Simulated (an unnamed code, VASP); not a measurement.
## Ba9Ti8O24 in VASP and in the unnamed code

```
Ba Ti O
1.0
     7.96820    0.00000    0.00000
     0.00000    5.67410    5.69160
     0.00000   -5.67410    5.69160
Ba Ti O
9 8 24
Direct
  0.00016 0.00605 0.99521
  0.00005 0.00645 0.49942
  0.00019 0.34996 0.98023
  0.00004 0.50663 0.50034
  0.50001 0.00650 0.99852
  0.49997 0.00671 0.50080
  0.49999 0.50634 0.99865
  0.49999 0.50654 0.50076
  0.99980 0.66221 0.01963
  0.25771 0.26003 0.25419
  0.26127 0.24678 0.73392
  0.26181 0.76983 0.26464
  0.25769 0.75603 0.74421
  0.74244 0.26029 0.25415
  0.73886 0.24684 0.73396
  0.73815 0.77015 0.26468
  0.74227 0.75615 0.74414
  0.00002 0.23290 0.25792
  0.25635 0.26251 0.49662
  0.23748 0.50203 0.23870
  0.00001 0.22974 0.72222
  0.26870 0.23235 0.99948
  0.24023 0.50508 0.75911
  0.99998 0.78173 0.27756
  0.25702 0.74876 0.50154
  0.26275 0.00377 0.26155
  0.00000 0.77475 0.73965
  0.26892 0.77856 0.00003
  0.26168 0.00568 0.73757
  0.50004 0.26422 0.25424
  0.74374 0.26254 0.49663
  0.76254 0.50188 0.23863
  0.50005 0.26125 0.73993
  0.73153 0.23230 0.99947
  0.75983 0.50507 0.75921
  0.49999 0.74703 0.25892
  0.74296 0.74871 0.50156
  0.73725 0.00375 0.26161
  0.50000 0.74714 0.74459
  0.73093 0.77867 0.00006
  0.73833 0.00566 0.73754
```

Alike in both runs: functional PBE; k mesh 2 × 2 × 2; occupations gaussian, width 0.02 eV; no spin polarisation.

The unnamed code relaxed the structure, and its values are those at the end. VASP's run is a single point on that final structure, the one shown.

```csv
,VASP,unnamed code
version,VASP 6.6.1,unnamed code
potentials or method,"VASP PAW PBE potentials, release 64 (Ba_sv, Ti_sv, O)","scalar-relativistic, plane waves, PAW"
plane-wave cutoff (eV),520,420
valence electrons in the cell,330,330
```

|  | VASP | unnamed code | unnamed code less VASP |
| --- | --- | --- | --- |
| rms of the force components (eV/Å) | 0.072 | 0.005 | -0.0669 |

With one functional, cell and mesh, what is left measures potentials, basis and numerics.

The k mesh is coarse, so the values compare programs but aren't converged. Spin-orbit coupling is off throughout.

Run times:

|  | VASP | unnamed code |
| --- | --- | --- |
| wall time | not given | 5.3 min |
| run on | 4 cores (one MPI rank each) | 4 threads |
| processor | AMD EPYC 9R45 (Zen 5) | Arm Neoverse V1 |
| launch command | `mpirun -np 4 vasp_std > vasp.out` | `dft run input.yaml --threads 4 --pin off --max-ram 10240MiB --backend cpu --events-out ev --progress --plain --runs-dir out` |

Each time is that of a single run on a shared host, so it is rough. The unnamed code's time covers its whole relaxation, of 15 steps. The unnamed code was a development build.
